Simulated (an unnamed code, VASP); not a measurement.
# Y in VASP and in the unnamed code

File INCAR:

```
PREC     = Accurate       # precision mode
ENCUT    = 520            # plane-wave cutoff, eV
EDIFF    = 1E-6           # SCF threshold, eV
ISMEAR   = 1              # smearing method
SIGMA    = 0.1            # smearing width, eV
LREAL    = False          # projectors in reciprocal space
LASPH    = True           # aspherical terms in the spheres
NELM     = 100            # most SCF steps
ALGO     = Normal         # electronic algorithm
ISIF     = 2              # what is computed and relaxed
LWAVE    = False          # write WAVECAR
LCHARG   = True           # write CHGCAR
GGA      = CA             # functional
LELF     = True           # ELF
LVHAR    = True         
NBANDS   = 18             # bands
```

File KPOINTS:

```
Automatic mesh
0
Gamma
  10 10 6
```

The input POSCAR:

```
Y
1.0
    3.5392700426      0.0000000000      0.0000000000
   -1.7696350213      3.0650977678      0.0000000000
    0.0000000000      0.0000000000      5.5248319794
Y
2
Direct
    0.3333333333      0.6666666667      0.2500000000
    0.6666666667      0.3333333333      0.7500000000
```

Input for the unnamed code:

```yaml
crystal:
  lattice:
    - [3.5392700426, 0.0, 0.0]
    - [-1.7696350213, 3.0650977678, 0.0]
    - [0.0, 0.0, 5.5248319794]
  atoms:
    - { symbol: "Y", position: [0.3333333333, 0.6666666667, 0.25] }
    - { symbol: "Y", position: [0.6666666667, 0.3333333333, 0.75] }
hamiltonian:
  xc: lda
  pseudopotentials:
    kind: paw
    paw:
      "Y": "pseudopotentials/Y.paw"
basis:
  ecutwfc: 420
  fft_grid_basis: typed
kpoints:
  mp_grid: { grid: [10, 10, 6], shift: [0, 0, 0] }
magnetization:
  spin_polarized: false
scf:
  occupations: { method: cold, width: 0.1 }
  lower_state_search: "off"
output:
  stress: true
```

Alike in both runs: task single point; functional LDA; k mesh 10 × 10 × 6; no spin polarisation.

|  | VASP | unnamed code |
| --- | --- | --- |
| version | VASP 6.6.1 | unnamed code |
| potentials or method | VASP PAW LDA potentials, release 64 (Y_sv) | plane waves (420 eV) with PAW, scalar-relativistic |
| plane-wave cutoff (eV) | 520 | 420 |
| occupations | methfessel-paxton of order 1, width 0.1 eV | cold, width 0.1 eV |
| valence electrons in the cell | 22 | 22 |

```tsv
	VASP	unnamed code	unnamed code less VASP
pressure (GPa)	-0.1	0.0	+0.11
traceless stress, the component that is largest in VASP (GPa)	-0.45	-0.43	+0.013
```

The unnamed code warns that its potentials were made for another functional, while VASP's fit it. LDA's correlation is that of Perdew and Zunger in VASP and of Perdew and Wang (1992) in the unnamed code.

Cost of the runs:

|  | VASP | unnamed code |
| --- | --- | --- |
| wall time | not given | 1.2 s |
| run on | 1 core | 2 threads |
| processor | virtual AMD Turin | Intel Xeon Platinum 8259CL (Skylake/Cascade Lake) |
| launch command | `mpirun -np 1 vasp_std > vasp.out` | `dft run input.yaml --threads 2 --pin off --max-ram 5120MiB --backend cpu --events-out ev --progress --plain --runs-dir out` |

Each time is that of a single run on a shared host, so it is rough. A time includes anything else that the run computed. The unnamed code was a development build. These times show the scale of the cost.
